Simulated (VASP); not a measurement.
Here is a VASP 6.6.1 calculation.

The input INCAR:

```
SYSTEM = ZnF
PREC = Accurate
ENCUT = 600
EDIFF = 1E-6
ISMEAR = 0
SIGMA = 0.1
LREAL = .FALSE.
LASPH = .TRUE.
NELM = 120
ALGO = Normal
ISIF = 2
LWAVE = .FALSE.
LCHARG = .FALSE.
GGA = PE
NBANDS = 16
GGA_COMPAT = .FALSE.
```

Contents of KPOINTS:

```
Automatic mesh
0
G
  6 6 6
  0 0 0
```

File POSCAR:

```
ZnF
1.0
    0.0000000000      2.4541159542      2.6192527287
    2.3073277102      0.0000000000      2.6192527287
    2.3073277102      2.4541159542      0.0000000000
Zn F
1 1
Direct
    0.0000000000      0.0000000000      0.0000000000
    0.5000000000      0.5000000000      0.5000000000
```

Potentials or basis: VASP PAW PBE potentials, release 64 (Zn, F).

Run with:

```console
$ cat potpaw_PBE.64/Zn/POTCAR potpaw_PBE.64/F/POTCAR > POTCAR
$ mpirun -np 1 vasp_std > vasp.out
```

(1) Predict the band gap on the k mesh.

(2) Estimate the pressure.

Answers

(1) zero (an odd number of electrons rules out a gap without spin polarisation).

(2) -1.0 GPa.

Caveat: the k points lie up to 0.37 Å⁻¹ apart, too coarse for converged energies and pressures of a metal; an odd number of electrons without spin polarisation forces a metal; a magnetic or distorted state may lie lower.

The PBE single point behind this (2 atoms in its input) took 40 s on one MPI rank of Intel Xeon Platinum 8259CL (Skylake/Cascade Lake). The host was shared with other jobs, which can slow a run.
